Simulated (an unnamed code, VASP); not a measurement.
## WS2: VASP beside the unnamed code

```xyz
6
Lattice="3.1762 0.0700 -0.1465 -1.5275 2.8900 -0.0439 -0.5758 -0.5319 12.5110" Properties=species:S:1:pos:R:3 pbc="T T T"
W    -0.0865    1.8234    3.0470
W     1.1435    0.6028    9.2309
S    -0.3352    1.5901    7.6926
S     1.5690    0.9504    1.3861
S    -0.4949    1.5098   10.9283
S     1.4227    0.8077    4.6766
```

Change from the starting cell: all atoms moved at random (sigma 0.03 Å a component), cell strained at random (sigma 0.05).

Alike in both runs: task single point; functional PBE; k mesh 12 × 12 × 4; occupations gaussian, width 0.05 eV; no spin polarisation.

|  | VASP | unnamed code |
| --- | --- | --- |
| version | VASP 6.6.1 | unnamed code |
| potentials or method | VASP PAW PBE potentials, release 64 (W_sv, S) | scalar-relativistic, plane waves, PAW |
| plane-wave cutoff (eV) | 520 | 420 |
| valence electrons in the cell | 52 | 52 |

|  | VASP | unnamed code | unnamed code less VASP |
| --- | --- | --- | --- |
| gap on the k mesh at the Fermi level (eV) | 0.85 | 0.84 | -0.012 |
| least direct gap on the mesh (eV) | 1.42 | 1.41 | -0.008 |
| pressure (GPa) | -8.4 | -8.3 | +0.06 |
| traceless stress, the component that is largest in VASP (GPa) | 10.51 | 10.50 | -0.008 |
| rms of the force components (eV/Å) | 0.945 | 0.945 | -0.0004 |

Atom by atom the forces differ by 0.001 eV/Å (rms over components).

Neither program's run includes spin-orbit coupling.

How long it took:

|  | VASP | unnamed code |
| --- | --- | --- |
| wall time | not given | 58 s |
| run on | 2 cores (one MPI rank each) | 2 threads |
| processor | Intel Xeon 6975P-C (Granite Rapids) | Intel Xeon Platinum 8259CL (Skylake/Cascade Lake) |
| launch command | `mpirun -np 2 vasp_std > vasp.out` | `dft run input.yaml --threads 2 --pin off --max-ram 5120MiB --backend cpu --events-out ev --progress --plain --runs-dir out` |

Each time is that of a single run on a host shared with other jobs, which can slow it. A time includes anything else that the run computed. The unnamed code was a development build.
